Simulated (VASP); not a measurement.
Wanted: the native input for a VASP 6.6.1 run.

```
Task                    : single point
Functional              : PBE
Potentials or basis     : VASP PAW PBE potentials, release 64 (In_d, Ga_d, P)
Cutoff                  : 520 eV
k mesh                  : 8 × 8 × 8
Occupations             : gaussian, width 0.02 eV
Spin                    : no spin polarisation
Dipole correction       : no
k mesh for the DOS      : 12 × 12 × 12
Occupations for the DOS : tetrahedron
Further INCAR settings  : ALGO = Normal; EDIFF = 1e-06
```

InGa3P4:

```xyz
8
Lattice="-2.8102 2.8102 5.6101 2.8102 -2.8102 5.6101 2.8102 2.8102 -5.6101" Properties=species:S:1:pos:R:3 pbc="T T T"
In    0.0000    0.0000    5.6101
Ga    0.0000    2.8102    2.8051
Ga    0.0000    0.0000    0.0000
Ga    2.8102    0.0000    2.8051
P     1.4788   -1.4788    4.1498
P     1.3314    1.3314    1.4603
P    -1.4788    1.4788    4.1498
P     1.4788    1.4788    7.0705
```

These files were run (other wordings do the same):

POSCAR

```
InGa3P4
1.0
   -2.8102220470      2.8102220470      5.6101075972
    2.8102220470     -2.8102220470      5.6101075972
    2.8102220470      2.8102220470     -5.6101075972
In Ga P
1 3 4
Direct
    0.5000000000      0.5000000000      0.0000000000
    0.7500000000      0.2500000000      0.5000000000
    0.0000000000      0.0000000000      0.0000000000
    0.2500000000      0.7500000000      0.5000000000
    0.1067296833      0.6329642134      0.0000000000
    0.3670357866      0.3670357866      0.4737654699
    0.6329642134      0.1067296833      0.0000000000
    0.8932703167      0.8932703167      0.5262345301
```

INCAR.step1

```
SYSTEM = InGa3P4
PREC = Accurate
ENCUT = 520
EDIFF = 1E-6
ISMEAR = 0
SIGMA = 0.02
LREAL = .FALSE.
LASPH = .TRUE.
NELM = 100
ALGO = Normal
ISIF = 2
LWAVE = .FALSE.
LCHARG = .TRUE.
GGA = PE
NBANDS = 46
```

KPOINTS.step1

```
regular mesh
0
G
  8 8 8
  0 0 0
```

INCAR.step2

```
SYSTEM = InGa3P4
PREC = Accurate
ENCUT = 520
EDIFF = 1E-6
ISMEAR = -5
SIGMA = 0.02
LREAL = .FALSE.
LASPH = .TRUE.
NELM = 100
ALGO = Normal
ISIF = 2
LWAVE = .FALSE.
LCHARG = .FALSE.
GGA = PE
LORBIT = 11
NEDOS = 1001
ICHARG = 11
```

KPOINTS.step2

```
regular mesh
0
G
  12 12 12
  0 0 0
```

Potentials or basis: VASP PAW PBE potentials, release 64 (In_d, Ga_d, P).

Launch:

```sh
$ cat potpaw_PBE.64/In_d/POTCAR potpaw_PBE.64/Ga_d/POTCAR potpaw_PBE.64/P/POTCAR > POTCAR
$ cp INCAR.step1 INCAR
$ cp KPOINTS.step1 KPOINTS
$ mpirun -np 1 vasp_std > vasp.out
$ cp INCAR.step2 INCAR
$ cp KPOINTS.step2 KPOINTS
$ mpirun -np 1 vasp_std > vasp.out
```

It gave:

```json
{
  "Valence electrons inside the program's atomic spheres": "In 11.49; Ga 11.65, 11.68 (each value once); P 2.52"
}
```

It took 48 min on 1 thread of AMD EPYC 9755 128-Core Processor, with other jobs on the host, peak memory 1.1 GiB.
